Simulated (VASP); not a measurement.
# BaH2 (P6/mmm) in VASP: further runs

The runs below take BaH2 through relaxation of cell and atoms, with PBE.

Everything below comes from runs of VASP 6.6.1. Logs are shortened: lines on timing, memory, paths and dates and some standing lists are left out, and cuts for length are marked.

### Step 1. The cell of the first run

The structure is hexagonal, space group P6/mmm (No. 191). Conventional cell: a = 3.272 Å, b = 3.272 Å, c = 2.979 Å, α = 90.00°, β = 90.00°, γ = 120.00°. Ba (site symmetry 6/mmm) has 12 H at 2.41 Å and 8 Ba at 2.98 to 3.27 Å within 3.3 Å. Within 2.5 Å of H (site symmetry -6m2) lie 3 H at 1.89 Å and 6 Ba at 2.41 Å.

### Step 2. Relaxation of cell and atoms, PBE, target pressure 45 GPa, at which the enthalpy is minimised

Contents of INCAR:

```
ALGO     = Normal         # electronic algorithm
EDIFF    = 1E-7           # SCF threshold, eV
EDIFFG   = -0.002         # ionic threshold
ENCUT    = 500            # plane-wave cutoff, eV
GGA      = PE             # functional
GGA_COMPAT= F            
IBRION   = 2              # ionic algorithm
ISIF     = 3              # what is computed and relaxed
ISMEAR   = -1             # smearing method
LASPH    = T              # aspherical terms in the spheres
LCHARG   = F              # write CHGCAR
LREAL    = F              # projectors in reciprocal space
LWAVE    = F              # write WAVECAR
NELM     = 120            # most SCF steps
NELMIN   = 4            
NSW      = 80             # ionic steps
PREC     = Accurate       # precision mode
PSTRESS  = 450.0        
SIGMA    = 0.1            # smearing width, eV
```

Contents of KPOINTS:

```
k-points
0
Gamma
  15 15 14
```

Contents of POSCAR:

```
BaH2
1.0
    3.2715849637      0.0000000000      0.0000000000
   -1.6357924819      2.8332756892      0.0000000000
    0.0000000000      0.0000000000      2.9786661607
Ba H
1 2
Direct
    0.0000000000      0.0000000000      0.0000000000
    0.3333333333      0.6666666667      0.5000000000
    0.6666666667      0.3333333333      0.5000000000
```

Potentials or basis: VASP PAW PBE potentials, release 64 (Ba_sv, H).

The run is started by

```sh
$ cat potpaw_PBE.64/Ba_sv/POTCAR potpaw_PBE.64/H/POTCAR > POTCAR
$ mpirun -np 1 vasp_std > vasp.out
```

OUTCAR:

```text
EDIFF = 1E-7
   EDIFFG = -0.002
   ENCUT = 500
   GGA = PE
   IBRION = 2
   ISIF = 3
   ISMEAR = -1
   LASPH = T
   LREAL = F
   NELM = 120
   NELMIN = 4
   NSW = 80
   PREC = Accurate
   PSTRESS = 450.0

 ion  position               nearest neighbor table
   1  0.000  0.000  0.000-   2 2.41   3 2.41   2 2.41   3 2.41   3 2.41   3 2.41   2 2.41   2 2.41
                             3 2.41   3 2.41   2 2.41   2 2.41
   2  0.333  0.667  0.500-   1 2.41   1 2.41   1 2.41   1 2.41   1 2.41   1 2.41
   3  0.667  0.333  0.500-   1 2.41   1 2.41   1 2.41   1 2.41   1 2.41   1 2.41

  LATTYP: Found a hexagonal cell.
 ALAT       =     3.2715849637
 C/A-ratio  =     0.9104657815

  Lattice vectors:

 A1 = (   3.2715849637,   0.0000000000,   0.0000000000)
 A2 = (  -1.6357924819,   2.8332756892,   0.0000000000)
 A3 = (   0.0000000000,   0.0000000000,   2.9786661607)

Analysis of symmetry for initial positions (statically):
=====================================================================
 Subroutine PRICEL returns:
 Original cell was already a primitive cell.

 Routine SETGRP: Setting up the symmetry group for a
 hexagonal supercell.

 Subroutine GETGRP returns: Found 24 space group operations
 (whereof 24 operations were pure point group operations)
 out of a pool of 24 trial point group operations.

The static configuration has the point symmetry D_6h.

Analysis of symmetry for dynamics (positions and initial velocities):
=====================================================================
 Subroutine PRICEL returns:
 Original cell was already a primitive cell.

 Routine SETGRP: Setting up the symmetry group for a
 hexagonal supercell.

 Subroutine GETGRP returns: Found 24 space group operations
 (whereof 24 operations were pure point group operations)
 out of a pool of 24 trial point group operations.

The dynamic configuration has the point symmetry D_6h.

 Subroutine INISYM returns: Found 24 space group operations
 (whereof 24 operations are pure point group operations),
 and found     1 'primitive' translations

----------------------------------------------------------------------------------------

                                     Primitive cell

  volume of cell :      27.6102

  direct lattice vectors                    reciprocal lattice vectors
     3.271584964  0.000000000  0.000000000     0.305662244  0.176474179  0.000000000
    -1.635792482  2.833275689  0.000000000     0.000000000  0.352948357  0.000000000
     0.000000000  0.000000000  2.978666161     0.000000000  0.000000000  0.335720737

  length of vectors
     3.271584964  3.271584964  2.978666161     0.352948357  0.352948357  0.335720737

  position of ions in fractional coordinates (direct lattice)
     0.000000000  0.000000000  0.000000000
     0.333333333  0.666666667  0.500000000
     0.666666667  0.333333333  0.500000000

  ion indices of the primitive-cell ions
   primitive index   ion index
                 1           1
                 2           2
                 3           3

----------------------------------------------------------------------------------------

 KPOINTS: k-points

Automatic generation of k-mesh.
 Grid dimensions read from file:
 generate k-points for:   15   15   14

 Generating k-lattice:

  Cartesian coordinates                     Fractional coordinates (reciprocal lattice)
     0.020377483  0.011764945  0.000000000     0.066666667  0.000000000  0.000000000
     0.000000000  0.023529890  0.000000000     0.000000000  0.066666667  0.000000000
     0.000000000  0.000000000  0.023980053     0.000000000  0.000000000  0.071428571

  Length of vectors
     0.023529890  0.023529890  0.023980053

  Shift w.r.t. Gamma in fractional coordinates (k-lattice)
     0.000000000  0.000000000  0.000000000

 Subroutine IBZKPT returns following result:
 ===========================================

 Found    216 irreducible k-points:

 Following reciprocal coordinates:
            Coordinates               Weight
  0.000000  0.000000  0.000000      1.000000
  0.066667  0.000000  0.000000      6.000000
  0.133333  0.000000  0.000000      6.000000
  0.200000  0.000000  0.000000      6.000000
  0.266667  0.000000  0.000000      6.000000
  0.333333  0.000000  0.000000      6.000000
[... 16 lines left out ...]
  0.333333  0.200000  0.000000     12.000000
  0.400000  0.200000  0.000000      6.000000
 [... further k-points ...]
   k-points           NKPTS =    216   k-points in BZ     NKDIM =    216   number of bands    NBANDS=     10
   number of dos      NEDOS =    301   number of ions     NIONS =      3
   total plane-waves  NPLWV =  13824
   dimension x,y,z NGX =    24 NGY =   24 NGZ =   24
   dimension x,y,z NGXF=    48 NGYF=   48 NGZF=   48
   ions per type =               1   2
   NGX,Y,Z   is equivalent  to a cutoff of  12.20, 12.20, 13.39 a.u.
   NGXF,Y,Z  is equivalent  to a cutoff of  24.39, 24.39, 26.79 a.u.
 SYSTEM =  unknown system
   PREC   = accura    normal or accurate (medium, high low for compatibility)
   ISTART =      0    job   : 0-new  1-cont  2-samecut
   ICHARG =      2    charge: 1-file 2-atom 10-const
   ISPIN  =      1    spin polarized calculation?
   LNONCOLLINEAR =      F non collinear calculations
   LSORBIT =      F    spin-orbit coupling
   LASPH  =      T    aspherical Exc in radial PAW
   ENCUT  =  500.0 eV  36.75 Ry    6.06 a.u.   5.96  5.96  5.43*2*pi/ulx,y,z
   NELM   =    120;   NELMIN=  4; NELMDL= -5     # of ELM steps
   EDIFF  = 0.1E-06   stopping-criterion for ELM
   LREAL  =      F    real-space projection
   EDIFFG = -.2E-02   stopping-criterion for IOM
   NSW    =     80    number of steps for IOM
   IBRION =      2    ionic relax: 0-MD 1-quasi-New 2-CG
   NFREE  =      1    steps in history (QN), initial steepest desc. (CG)
   ISIF   =      3    stress and relaxation
   ISYM   =      2    0-nonsym 1-usesym 2-fastsym
   POTIM  = 0.5000    time-step for ionic-motion
   TEBEG  =    0.0;   TEEND  =   0.0 temperature during run
   PSTRESS=  450.0 pullay stress
   NELECT =      12.0000    total number of electrons
   NUPDOWN=      -1.0000    fix difference up-down
   EMIN   =  10.00;   EMAX   =-10.00  energy-range for DOS
   EFERMI =   0.00;   METHOD = LEGACY
   ISMEAR =    -1;   SIGMA  =   0.10  broadening in eV -4-tet -1-fermi 0-gaus
   EFERMI_NEDOS =   21; number of points for ismear=-14 and -15
   IALGO  =     38    algorithm
   IMIX   =      4    mixing-type and parameters
     AMIX     =   0.40;   BMIX     =  1.00
     AMIX_MAG =   1.60;   BMIX_MAG =  1.00
  volume/ion in A,a.u.               =       9.20        62.11
  Fermi-wavevector in a.u.,A,eV,Ry     =   1.240068  2.343389 20.922624  1.537770
  Thomas-Fermi vector in A             =   2.374525
   LORBIT       =      0    0 simple, 1 ext, 2 COOP (PROOUT), +10 PAW based schemes
   GGA     = PE    functional components
   LHFCALC =     F    Hartree Fock is set to
   AEXX    =    0.0000 exact exchange contribution
   IVDW    =     0    specifies the selected vdW correction
   LEPSILON=     F    determine dielectric tensor
   LRPA    =     F    only Hartree local field effects (RPA)
 conjugate gradient relaxation of ions
 non-spin polarized calculation
  energy-cutoff  :      500.00
  volume of cell :       27.61
 maximum number of plane-waves:       723
 NGX is ok and might be reduce to    24
   NGX = 11   NGY = 11   NGZ = 11

--------------------------------------- Ionic step        1  -------------------------------------------

 number of electron      12.0000001 magnetization

 Free energy of the ion-electron system (eV)
  ---------------------------------------------------
  ext. energy  EPLUGINS =         0.00000000
  ---------------------------------------------------
  free energy    TOTEN  =        -7.14823249 eV

  energy without entropy =       -7.13910248  energy(sigma->0) =       -7.14366749

------------------------ aborting loop because EDIFF is reached ----------------------------------------

  FORCE on cell =-STRESS in cart. coord.  units (eV):
  Direction    XX          YY          ZZ          XY          YZ          ZX
  --------------------------------------------------------------------------------------
  -------------------------------------------------------------------------------------
  Total        9.2672978      9.2672978      9.3532497     -0.0000000      0.0000000     -0.0000000
  in kB      537.7678437    537.7678437    542.7555085     -0.0000000      0.0000000     -0.0000000
  external PRESSURE =      89.4303987 kB  Pullay stress =     450.0000000 kB

 VOLUME and BASIS-vectors are now :
 -----------------------------------------------------------------------------
  energy-cutoff  :      500.00
  volume of cell :       27.61
      direct lattice vectors                 reciprocal lattice vectors
     3.271584964  0.000000000  0.000000000     0.305662244  0.176474179  0.000000000
    -1.635792482  2.833275689  0.000000000     0.000000000  0.352948357  0.000000000
     0.000000000  0.000000000  2.978666161     0.000000000  0.000000000  0.335720737
[... 126 lines left out ...]
  FREE ENERGIE OF THE ION-ELECTRON SYSTEM (eV)
  ---------------------------------------------------
  free  energy   TOTEN  =        -7.5351022906 eV

  energy  without entropy=       -7.5258573794  energy(sigma->0) =       -7.53047984

  enthalpy is  TOTEN    =         0.5724846395 eV   P V=        8.1075869301

--------------------------------------- Ionic step        5  -------------------------------------------

 number of electron      11.9999998 magnetization

 Free energy of the ion-electron system (eV)
  ---------------------------------------------------
  ext. energy  EPLUGINS =         0.00000000
  ---------------------------------------------------
  free energy    TOTEN  =        -7.54278155 eV

  energy without entropy =       -7.53377266  energy(sigma->0) =       -7.53827710

 E-fermi :   6.2045     XC(G=0): -11.2867

 val. band max:        6.1107253982   @ k =   0.2000   0.0000   0.5000
 cond. band min:       6.2285623044   @ k =   0.1333   0.0667   0.5000
 fundamental gap:      0.1178369063
 Fermi energy:         6.2044918262

 k-point     1 :       0.0000    0.0000    0.0000
  band No.  band energies     occupation
      1     -23.1288      2.00000
      2      -6.0924      2.00000
      3      -6.0924      2.00000
      4      -5.5617      2.00000
      5      -1.0478      2.00000
      6       5.1266      1.99996
      7       6.5606      0.05525
      8       7.8008      0.00000
      9       7.8008      0.00000
     10      16.4309      0.00000

 k-point     2 :       0.0667    0.0000    0.0000
  band No.  band energies     occupation
      1     -23.0980      2.00000
      2      -6.3853      2.00000
      3      -6.1383      2.00000
      4      -5.5386      2.00000
      5      -0.7979      2.00000
      6       5.2548      1.99985
      7       5.6831      1.98918
      8       7.9950      0.00000
      9       8.8629      0.00000
     10      15.5614      0.00000
[... 274 lines left out ...]
 k-point    24 :       0.4000    0.2000    0.0000
  band No.  band energies     occupation
      1     -22.2587      2.00000
      2      -9.9804      2.00000
      3      -8.2744      2.00000
      4      -4.9366      2.00000
      5       2.4464      2.00000
      6       3.9645      2.00000
      7       7.0677      0.00036
      8      10.8574      0.00000
      9      12.5290      0.00000
     10      13.0212      0.00000

 [... further k-points ...]
[... 5 lines left out ...]
  --------------------------------------------------------------------------------------
  -------------------------------------------------------------------------------------
  Total        8.1134488      8.1134488      8.1159979     -0.0000000     -0.0000000      0.0000000
  in kB      449.9122163    449.9122163    450.0535702     -0.0000000     -0.0000000      0.0000000
  external PRESSURE =      -0.0406657 kB  Pullay stress =     450.0000000 kB

 VOLUME and BASIS-vectors are now :
 -----------------------------------------------------------------------------
  energy-cutoff  :      500.00
  volume of cell :       28.89
      direct lattice vectors                 reciprocal lattice vectors
     3.332331664 -0.000000000  0.000000000     0.300090177  0.173257145  0.000000000
    -1.666165832  2.885883875  0.000000000     0.000000000  0.346514289  0.000000000
    -0.000000000 -0.000000000  3.004424037    -0.000000000 -0.000000000  0.332842497

 POSITION                                       TOTAL-FORCE (eV/Angst)
 -----------------------------------------------------------------------------------
      1.66617      2.88588      0.00000        -0.000000      0.000000      0.000000
     -0.00000      1.92392      1.50221         0.000000     -0.000000     -0.000000
      1.66617      0.96196      1.50221        -0.000000      0.000000      0.000000
 -----------------------------------------------------------------------------------
    total drift:                                0.000000     -0.000000     -0.000000

  FREE ENERGIE OF THE ION-ELECTRON SYSTEM (eV)
  ---------------------------------------------------
  free  energy   TOTEN  =        -7.5427815461 eV

  energy  without entropy=       -7.5337726623  energy(sigma->0) =       -7.53827710

  enthalpy is  TOTEN    =         0.5722503402 eV   P V=        8.1150318863

 reached required accuracy - stopping structural energy minimisation
```

Run time: 2.4 min. Hardware: 1 thread of Intel Xeon (Emerald Rapids), shared host; peak memory 0.2 GiB.

What came out:

```
Free energy                                                : -7.5428 eV
Relaxed volume                                             : 9.63 Å³/atom
Relaxed cell                                               : a = 3.332 Å, b = 3.332 Å, c = 3.004 Å, α = 90.00°, β = 90.00°, γ = 120.00°
Space group after relaxing (to 0.1 Å)                      : P6/mmm (No. 191)
Energy change on relaxing (the run minimises the enthalpy) : -131.5 meV/atom
Ionic steps                                                : 5
Pressure after relaxing                                    : 45.0 GPa
Band gap on the k mesh                                     : zero (bands 6 and 7 overlap by 1.87 eV)
```

Step by step:
```csv
step,energy change (eV),largest force (eV/Å),pressure (GPa),volume (Å³)
1,0.0000,0.0000,53.94,27.61
2,-0.6078,0.0000,39.44,29.71
3,-0.3738,0.0000,45.02,28.82
4,-0.3869,0.0000,45.00,28.87
5,-0.3945,0.0000,45.00,28.89
```

Final structure:
```cif
data_structure
_symmetry_space_group_name_H-M 'P 1'
_symmetry_Int_Tables_number 1
_cell_length_a 3.3323
_cell_length_b 3.3323
_cell_length_c 3.0044
_cell_angle_alpha 90.000
_cell_angle_beta 90.000
_cell_angle_gamma 120.000
_cell_volume 28.89
loop_
_atom_site_label
_atom_site_type_symbol
_atom_site_fract_x
_atom_site_fract_y
_atom_site_fract_z
_atom_site_occupancy
Ba1 Ba 0.00000 0.00000 0.00000 1
H1 H 0.33333 0.66667 0.50000 1
H2 H 0.66667 0.33333 0.50000 1
```

Levels at points of the mesh, in eV from the Fermi level:
| k point | band 2 | band 3 | band 4 | band 5 | band 6 | band 7 | band 8 | band 9 | band 10 |
| --- | --- | --- | --- | --- | --- | --- | --- | --- | --- |
| (0.00, 0.00, 0.00) | -12.30 | -12.30 | -11.77 | -7.25 | -1.08 | 0.36 | 1.60 | 1.60 | 10.23 |
| (0.00, 0.00, 0.50) | -17.27 | -11.64 | -11.64 | -3.52 | 0.24 | 1.88 | 3.55 | 3.55 | 3.66 |

Caveat: the cell is relaxed towards a set pressure, so the run minimises the enthalpy, not the energy; spin-orbit coupling is left out, which moves the levels of the heavy elements.

### Step 3. Relaxation of cell and atoms, PBE, target pressure 45 GPa, at which the enthalpy is minimised

This run uses another cell than the first one, of 9.72 Å³/atom.

Contents of INCAR:

```
PREC = Accurate
ENCUT = 500
EDIFF = 1E-7
ISMEAR = 0
SIGMA = 0.1
LREAL = F
LASPH = T
NELM = 120
ALGO = Normal
ISIF = 3
LWAVE = F
LCHARG = F
GGA = PE
IBRION = 2
NSW = 80
EDIFFG = -0.05
PSTRESS = 450.0
GGA_COMPAT = F
NELMIN = 4
```

Contents of KPOINTS:

```
Automatic mesh
0
Gamma
  6 6 6
```

Contents of POSCAR:

```
BaH2
1.0
    3.3648000000      0.0000000000      0.0000000000
   -1.6824000000      2.9140022800      0.0000000000
    0.0000000000      0.0000000000      2.9727000000
Ba H
1 2
Direct
    0.0000000000      0.0000000000      0.0000000000
    0.3333333300      0.6666666700      0.5000000000
    0.6666666700      0.3333333300      0.5000000000
```

Potentials or basis: VASP PAW PBE potentials, release 64 (Ba_sv, H).

The run is started by

```sh
$ cat potpaw_PBE.64/Ba_sv/POTCAR potpaw_PBE.64/H/POTCAR > POTCAR
$ mpirun -np 1 vasp_std > vasp.out
```

It took 39 s on 1 thread of Intel Xeon (Emerald Rapids), shared host; peak memory 0.16 GiB.

It converged, with:

```yaml
Free_energy: -7.5408 eV
Relaxed_volume: 9.61 Å³/atom
Relaxed_cell: a = 3.325 Å, b = 3.325 Å, c = 3.011 Å, α = 90.00°, β = 90.00°, γ = 120.00°
Space_group_after_relaxing_to_0.1_Å: P6/mmm (No. 191)
Energy_change_on_relaxing_the_run_minimises_the_enthalpy: +26.3 meV/atom
Ionic_steps: 3
Pressure_after_relaxing: 45.1 GPa
Band_gap_on_the_k_mesh: zero (bands 6 and 7 overlap by 1.76 eV)
```

Stress tensor (GPa, compression positive):
```
45.00  0.00  0.00
 0.00 45.00  0.00
 0.00  0.00 45.28
```

The path:
| step | energy change (eV) | largest force (eV/Å) | pressure (GPa) | volume (Å³) |
| --- | --- | --- | --- | --- |
| 1 | 0.0000 | 0.0000 | 44.09 | 29.15 |
| 2 | 0.0557 | 0.0000 | 44.79 | 28.91 |
| 3 | 0.0790 | 0.0000 | 45.10 | 28.83 |

Final structure:
```xyz
3
Lattice="3.3249 0.0000 0.0000 -1.6624 2.8794 0.0000 0.0000 0.0000 3.0110" Properties=species:S:1:pos:R:3 pbc="T T T"
Ba    0.0000    0.0000    0.0000
H     0.0000    1.9196    1.5055
H     1.6624    0.9598    1.5055
```

Levels at points of the mesh, in eV from the Fermi level:
| k point | band 4 | band 5 | band 6 | band 7 | band 8 | band 9 |
| --- | --- | --- | --- | --- | --- | --- |
| (0.00, 0.00, 0.00) | -11.80 | -7.31 | -1.10 | 0.34 | 1.60 | 1.60 |
| (0.50, 0.00, 0.00) | -11.21 | -5.51 | -2.13 | 0.46 | 4.09 | 8.41 |
| (0.00, 0.00, 0.50) | -11.62 | -3.55 | 0.23 | 1.84 | 3.53 | 3.70 |
| (0.50, 0.00, 0.50) | -12.46 | -7.78 | -2.21 | -0.53 | 1.41 | 10.16 |

Caveat: the cell is relaxed towards a set pressure, so the run minimises the enthalpy, not the energy; spin-orbit coupling is left out, which moves the levels of the heavy elements.

The gap in the log of VASP goes by the Fermi energy; the results here count the filled bands.